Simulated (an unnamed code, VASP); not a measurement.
**Hf: VASP beside the unnamed code**

```
Hf
1.0
     3.11813    0.00000    0.00000
    -1.55906    2.70038    0.00000
     0.00000    0.00000    4.94690
Hf
2
Cartesian
  0.0000 1.8003 1.2367
  1.5591 0.9001 3.7102
```

Alike in both runs: functional LDA; k mesh 12 × 12 × 8; occupations gaussian, width 0.1 eV; no spin polarisation.

The unnamed code relaxed the structure, and its values are those at the end. VASP's run is a single point on that final structure, the one shown.

|  | VASP | unnamed code |
| --- | --- | --- |
| version | VASP 6.6.1 | unnamed code |
| potentials or method | VASP PAW LDA potentials, release 64 (Hf_pv), cutoff 520 eV | scalar-relativistic, plane waves, PAW |
| valence electrons in the cell | 20 | 52 |

The unnamed code gave:

```
gap on the k mesh at the Fermi level (eV) : none
pressure (GPa)                            : 0.0
```

Question: Which values does VASP return?

Answer: gap on the k mesh at the Fermi level (eV): none; pressure (GPa): 0.1.

LDA's correlation is that of Perdew and Zunger in VASP and of Perdew and Wang (1992) in the unnamed code. A gap of «none» marks a metal or a gap that the smearing closes. VASP's potentials hold 20 valence electrons a cell and the unnamed code's 52, so a difference there can come from the potentials and not from the codes.

Neither program's run includes spin-orbit coupling.

How long it took:

- unnamed code: 11 s of wall time on 4 threads of an Arm Neoverse V2, started by `dft run input.yaml --threads 4 --pin off --max-ram 10240MiB --backend cpu --events-out ev --progress --plain --runs-dir out`.

Each run was timed once on a shared host, so it is rough. The unnamed code's time covers its whole relaxation, of 6 steps. The unnamed code was a development build. These times show the scale of the cost.
